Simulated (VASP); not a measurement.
# RbZr2 (P-62m) in VASP: single point with PBE

Aim: the single point of RbZr2 with PBE.

All numbers are computed with VASP 6.6.1; they aren't measurements. Logs are shortened: lines on timing, memory, paths and dates and some standing lists are left out, and cuts for length are marked.

## 1. The cell of the first run

It takes space group P-62m (No. 189, hexagonal). Conventional cell: a = 10.085 Å, b = 10.085 Å, c = 2.907 Å, α = 90.00°, β = 90.00°, γ = 120.00°. Within 3.8 Å of Rb (site symmetry -6) lie 2 Rb at 2.91 Å and 9 Zr at 3.36 to 3.67 Å. Within 3.8 Å of Rb (site symmetry -62m) lie 2 Rb at 2.91 Å and 9 Zr at 3.34 to 3.67 Å. Zr (site symmetry m2m) has 8 Zr at 2.91 to 3.68 Å and 4 Rb at 3.36 to 3.67 Å within 3.8 Å. Within 3.8 Å of Zr (site symmetry m2m) lie 8 Zr at 2.91 to 3.68 Å and 5 Rb at 3.34 to 3.67 Å.

## 2. Single point, PBE

Contents of INCAR:

```
SYSTEM = RbZr2
PREC = Accurate ; ENCUT = 500
EDIFF = 1E-6 ; ISMEAR = 0
SIGMA = 0.1 ; LREAL = .False.
LASPH = .True. ; NELM = 120
ALGO = Normal ; ISIF = 2
LWAVE = .False. ; LCHARG = .False.
GGA = PE ; NBANDS = 60
GGA_COMPAT = .False.
```

Contents of KPOINTS:

```
Automatic mesh
0
Gamma
  6 6 12
  0 0 0
```

Contents of POSCAR:

```
RbZr2
1.0
   10.0853524599      0.0000000000      0.0000000000
   -5.0426762300      8.7341714364      0.0000000000
    0.0000000000      0.0000000000      2.9069781620
Rb Zr
3 6
Direct
    0.3333333333      0.6666666667      0.0000000000
    0.6666666667      0.3333333333      0.0000000000
    0.0000000000      0.0000000000      0.5000000000
    0.3343502640      0.0000000000      0.0000000000
    0.6656497360      0.6656497360      0.0000000000
    0.0000000000      0.3343502640      0.0000000000
    0.6692938797      0.0000000000      0.5000000000
    0.3307061203      0.3307061203      0.5000000000
    0.0000000000      0.6692938797      0.5000000000
```

Potentials or basis: VASP PAW PBE potentials, release 64 (Rb_sv, Zr_sv).

Launch:

```
> cat potpaw_PBE.64/Rb_sv/POTCAR potpaw_PBE.64/Zr_sv/POTCAR > POTCAR
> mpirun -np 1 vasp_std > vasp.out
```

OUTCAR:

```text
SYSTEM = RbZr2
   PREC = Accurate
   ENCUT = 500
   EDIFF = 1E-6
   ISMEAR = 0
   LREAL = .False.
   LASPH = .True.
   NELM = 120
   ISIF = 2
   GGA = PE

 ion  position               nearest neighbor table
   1  0.333  0.667  0.000-   4 3.36   6 3.36   5 3.36   9 3.67   9 3.67   7 3.67   7 3.67   8 3.67
                             8 3.67   4 4.44   4 4.44   6 4.44   6 4.44   5 4.44   5 4.44
   2  0.667  0.333  0.000-   6 3.36   4 3.36   5 3.36   7 3.67   7 3.67   9 3.67   9 3.67   8 3.67
                             8 3.67   6 4.44   6 4.44   4 4.44   4 4.44   5 4.44   5 4.44
   3  0.000  0.000  0.500-   8 3.34   7 3.34   9 3.34   5 3.67   5 3.67   4 3.67   4 3.67   6 3.67
                             6 3.67   8 4.42   8 4.42   7 4.42   7 4.42   9 4.42   9 4.42
   4  0.334  0.000  0.000-   1 3.36   2 3.36   9 3.66   9 3.66   8 3.66   8 3.66   3 3.67   3 3.67
                             7 3.68   7 3.68   1 4.44   1 4.44   2 4.44   2 4.44
   5  0.666  0.666  0.000-   1 3.36   2 3.36   9 3.66   9 3.66   7 3.66   7 3.66   3 3.67   3 3.67
                             8 3.68   8 3.68   1 4.44   1 4.44   2 4.44   2 4.44
   6  0.000  0.334  0.000-   2 3.36   1 3.36   7 3.66   7 3.66   8 3.66   8 3.66   3 3.67   3 3.67
                             9 3.68   9 3.68   2 4.44   2 4.44   1 4.44   1 4.44
   7  0.669  0.000  0.500-   3 3.34   6 3.66   6 3.66   5 3.66   5 3.66   2 3.67   2 3.67   1 3.67
                             1 3.67   4 3.68   4 3.68   3 4.42   3 4.42
   8  0.331  0.331  0.500-   3 3.34   6 3.66   6 3.66   4 3.66   4 3.66   2 3.67   2 3.67   1 3.67
                             1 3.67   5 3.68   5 3.68   3 4.42   3 4.42
   9  0.000  0.669  0.500-   3 3.34   4 3.66   4 3.66   5 3.66   5 3.66   1 3.67   1 3.67   2 3.67
                             2 3.67   6 3.68   6 3.68   3 4.42   3 4.42

  LATTYP: Found a hexagonal cell.
 ALAT       =    10.0853524599
 C/A-ratio  =     0.2882376371

  Lattice vectors:

 A1 = (  10.0853524599,   0.0000000000,   0.0000000000)
 A2 = (  -5.0426762300,   8.7341714364,   0.0000000000)
 A3 = (   0.0000000000,   0.0000000000,   2.9069781620)

Analysis of symmetry for initial positions (statically):
=====================================================================
 Subroutine PRICEL returns:
 Original cell was already a primitive cell.

 Routine SETGRP: Setting up the symmetry group for a
 hexagonal supercell.

 Subroutine GETGRP returns: Found 12 space group operations
 (whereof 12 operations were pure point group operations)
 out of a pool of 24 trial point group operations.

The static configuration has the point symmetry D_3h.

Analysis of symmetry for dynamics (positions and initial velocities):
=====================================================================
 Subroutine PRICEL returns:
 Original cell was already a primitive cell.

 Routine SETGRP: Setting up the symmetry group for a
 hexagonal supercell.

 Subroutine GETGRP returns: Found 12 space group operations
 (whereof 12 operations were pure point group operations)
 out of a pool of 24 trial point group operations.

The dynamic configuration has the point symmetry D_3h.

 Subroutine INISYM returns: Found 12 space group operations
 (whereof 12 operations are pure point group operations),
 and found     1 'primitive' translations

----------------------------------------------------------------------------------------

                                     Primitive cell

  volume of cell :     256.0676

  direct lattice vectors                    reciprocal lattice vectors
    10.085352460  0.000000000  0.000000000     0.099153699  0.057246415  0.000000000
    -5.042676230  8.734171436  0.000000000     0.000000000  0.114492829  0.000000000
     0.000000000  0.000000000  2.906978162     0.000000000  0.000000000  0.343999832

  length of vectors
    10.085352460 10.085352460  2.906978162     0.114492829  0.114492829  0.343999832

  position of ions in fractional coordinates (direct lattice)
     0.333333333  0.666666667  0.000000000
     0.666666667  0.333333333  0.000000000
     0.000000000  0.000000000  0.500000000
     0.334350264  0.000000000  0.000000000
     0.665649736  0.665649736  0.000000000
     1.000000000  0.334350264  0.000000000
     0.669293880  0.000000000  0.500000000
     0.330706120  0.330706120  0.500000000
     1.000000000  0.669293880  0.500000000

  ion indices of the primitive-cell ions
   primitive index   ion index
                 1           1
                 2           2
                 3           3
                 4           4
                 5           5
                 6           6
                 7           7
                 8           8
                 9           9

----------------------------------------------------------------------------------------

 KPOINTS: Automatic mesh

Automatic generation of k-mesh.
 Grid dimensions read from file:
 generate k-points for:    6    6   12

 Generating k-lattice:

  Cartesian coordinates                     Fractional coordinates (reciprocal lattice)
     0.016525616  0.009541069  0.000000000     0.166666667  0.000000000  0.000000000
     0.000000000  0.019082138  0.000000000     0.000000000  0.166666667  0.000000000
     0.000000000  0.000000000  0.028666653     0.000000000  0.000000000  0.083333333

  Length of vectors
     0.019082138  0.019082138  0.028666653

  Shift w.r.t. Gamma in fractional coordinates (k-lattice)
     0.000000000  0.000000000  0.000000000

 Subroutine IBZKPT returns following result:
 ===========================================

 Found     49 irreducible k-points:

 Following reciprocal coordinates:
            Coordinates               Weight
  0.000000  0.000000  0.000000      1.000000
  0.166667  0.000000  0.000000      6.000000
  0.333333  0.000000  0.000000      6.000000
  0.500000  0.000000  0.000000      3.000000
  0.166667  0.166667  0.000000      6.000000
  0.333333  0.166667  0.000000     12.000000
[... 16 lines left out ...]
  0.166667  0.000000  0.250000     12.000000
  0.333333  0.000000  0.250000     12.000000
 [... further k-points ...]
   k-points           NKPTS =     49   k-points in BZ     NKDIM =     49   number of bands    NBANDS=     60
   number of dos      NEDOS =    301   number of ions     NIONS =      9
   total plane-waves  NPLWV = 153600
   dimension x,y,z NGX =    80 NGY =   80 NGZ =   24
   dimension x,y,z NGXF=   160 NGYF=  160 NGZF=   48
   ions per type =               3   6
   NGX,Y,Z   is equivalent  to a cutoff of  13.19, 13.19, 13.73 a.u.
   NGXF,Y,Z  is equivalent  to a cutoff of  26.37, 26.37, 27.45 a.u.
 SYSTEM =  RbZr2
   PREC   = accura    normal or accurate (medium, high low for compatibility)
   ISTART =      0    job   : 0-new  1-cont  2-samecut
   ICHARG =      2    charge: 1-file 2-atom 10-const
   ISPIN  =      1    spin polarized calculation?
   LNONCOLLINEAR =      F non collinear calculations
   LSORBIT =      F    spin-orbit coupling
   LASPH  =      T    aspherical Exc in radial PAW
   ENCUT  =  500.0 eV  36.75 Ry    6.06 a.u.  18.39 18.39  5.30*2*pi/ulx,y,z
   NELM   =    120;   NELMIN=  2; NELMDL= -5     # of ELM steps
   EDIFF  = 0.1E-05   stopping-criterion for ELM
   LREAL  =      F    real-space projection
   EDIFFG = 0.1E-04   stopping-criterion for IOM
   NSW    =      0    number of steps for IOM
   IBRION =     -1    ionic relax: 0-MD 1-quasi-New 2-CG
   NFREE  =      0    steps in history (QN), initial steepest desc. (CG)
   ISIF   =      2    stress and relaxation
   ISYM   =      2    0-nonsym 1-usesym 2-fastsym
   POTIM  = 0.5000    time-step for ionic-motion
   TEBEG  =    0.0;   TEEND  =   0.0 temperature during run
   PSTRESS=    0.0 pullay stress
   NELECT =      99.0000    total number of electrons
   NUPDOWN=      -1.0000    fix difference up-down
   EMIN   =  10.00;   EMAX   =-10.00  energy-range for DOS
   EFERMI =   0.00;   METHOD = LEGACY
   ISMEAR =     0;   SIGMA  =   0.10  broadening in eV -4-tet -1-fermi 0-gaus
   EFERMI_NEDOS =   21; number of points for ismear=-14 and -15
   IALGO  =     38    algorithm
   IMIX   =      4    mixing-type and parameters
     AMIX     =   0.40;   BMIX     =  1.00
     AMIX_MAG =   1.60;   BMIX_MAG =  1.00
  volume/ion in A,a.u.               =      28.45       192.00
  Fermi-wavevector in a.u.,A,eV,Ry     =   1.192619  2.253723 19.352110  1.422340
  Thomas-Fermi vector in A             =   2.328653
   LORBIT       =      0    0 simple, 1 ext, 2 COOP (PROOUT), +10 PAW based schemes
   GGA     = PE    functional components
   LHFCALC =     F    Hartree Fock is set to
   AEXX    =    0.0000 exact exchange contribution
   IVDW    =     0    specifies the selected vdW correction
   LEPSILON=     F    determine dielectric tensor
   LRPA    =     F    only Hartree local field effects (RPA)
 non-spin polarized calculation
 Gauss-broadening in eV      SIGMA  =   0.10
  energy-cutoff  :      500.00
  volume of cell :      256.07
 maximum number of plane-waves:      6551
 NGX is ok and might be reduce to    80
   NGX = 37   NGY = 37   NGZ = 11

 number of electron      98.9999999 magnetization

 Free energy of the ion-electron system (eV)
  ---------------------------------------------------
  ext. energy  EPLUGINS =         0.00000000
  ---------------------------------------------------
  free energy    TOTEN  =       -44.43527569 eV

  energy without entropy =      -44.37173580  energy(sigma->0) =      -44.40350574

 E-fermi :   5.5344     XC(G=0):  -9.8394

 val. band max:        5.5326417831   @ k =   0.3333   0.3333   0.0000
 cond. band min:       5.5433926025   @ k =   0.0000   0.0000   0.0000
 fundamental gap:      0.0107508195
 Fermi energy:         5.5344270256

 k-point     1 :       0.0000    0.0000    0.0000
  band No.  band energies     occupation
      1     -43.3122      2.00000
      2     -43.3057      2.00000
      3     -43.3057      2.00000
      4     -43.2887      2.00000
      5     -43.2887      2.00000
      6     -43.2821      2.00000
[... 1501 lines left out ...]
     59       7.2031      0.00000
     60       7.2430      0.00000

 [... further k-points ...]

------------------------ aborting loop because EDIFF is reached ----------------------------------------

  FORCE on cell =-STRESS in cart. coord.  units (eV):
  Direction    XX          YY          ZZ          XY          YZ          ZX
  --------------------------------------------------------------------------------------
  -------------------------------------------------------------------------------------
  Total        0.0960290      0.0960290      0.2950161     -0.0000000      0.0000000      0.0000000
  in kB        0.6008393      0.6008393      1.8458726     -0.0000000      0.0000000      0.0000000
  external PRESSURE =       1.0158504 kB  Pullay stress =       0.0000000 kB

 VOLUME and BASIS-vectors are now :
 -----------------------------------------------------------------------------
  energy-cutoff  :      500.00
  volume of cell :      256.07
      direct lattice vectors                 reciprocal lattice vectors
    10.085352460  0.000000000  0.000000000     0.099153699  0.057246415  0.000000000
    -5.042676230  8.734171436  0.000000000     0.000000000  0.114492829  0.000000000
     0.000000000  0.000000000  2.906978162     0.000000000  0.000000000  0.343999832

 POSITION                                       TOTAL-FORCE (eV/Angst)
 -----------------------------------------------------------------------------------
     -0.00000      5.82278      0.00000        -0.000000      0.000000     -0.000000
      5.04268      2.91139      0.00000        -0.000000     -0.000000     -0.000000
      0.00000      0.00000      1.45349        -0.000000      0.000000     -0.000000
      3.37204      0.00000      0.00000        -0.001336     -0.000000     -0.000000
      3.35666      5.81390      0.00000         0.000668      0.001157      0.000000
     -1.68602      2.92027      0.00000         0.000668     -0.001157     -0.000000
      6.75006      0.00000      1.45349        -0.002762     -0.000000     -0.000000
      1.66764      2.88844      1.45349         0.001381      0.002392      0.000000
     -3.37503      5.84573      1.45349         0.001381     -0.002392     -0.000000
 -----------------------------------------------------------------------------------
    total drift:                                0.000000      0.000000     -0.000000

  FREE ENERGIE OF THE ION-ELECTRON SYSTEM (eV)
  ---------------------------------------------------
  free  energy   TOTEN  =       -44.4352756862 eV

  energy  without entropy=      -44.3717358000  energy(sigma->0) =      -44.40350574
```

Run time: 26 min. Hardware: 1 thread of Intel Xeon 8259CL, shared host; peak memory 0.74 GiB.

What came out:

```
Free energy            : -44.4353 eV
Pressure               : 0.1 GPa
Band gap on the k mesh : zero (an odd number of electrons rules out a gap without spin polarisation)
```

Forces on the atoms (eV/Å):
```
Rb   0.000  0.000  0.000
Rb   0.000  0.000  0.000
Rb   0.000  0.000  0.000
Zr  -0.001  0.000  0.000
Zr   0.001  0.001  0.000
Zr   0.001 -0.001  0.000
Zr  -0.003  0.000  0.000
Zr   0.001  0.002  0.000
Zr   0.001 -0.002  0.000
```

Levels at points of the mesh, in eV from the Fermi level:
```
           k point  band 47  band 48  band 49  band 50  band 51  band 52
(0.00, 0.00, 0.00)    -0.41    -0.41    -0.38    -0.21    -0.21     0.01
(0.50, 0.00, 0.00)    -0.57    -0.56    -0.32    -0.31    -0.23    -0.21
(0.00, 0.00, 0.50)    -0.80    -0.76     0.15     0.28     1.03     1.03
(0.50, 0.00, 0.50)    -0.90    -0.80     0.12     0.35     0.69     0.87
```
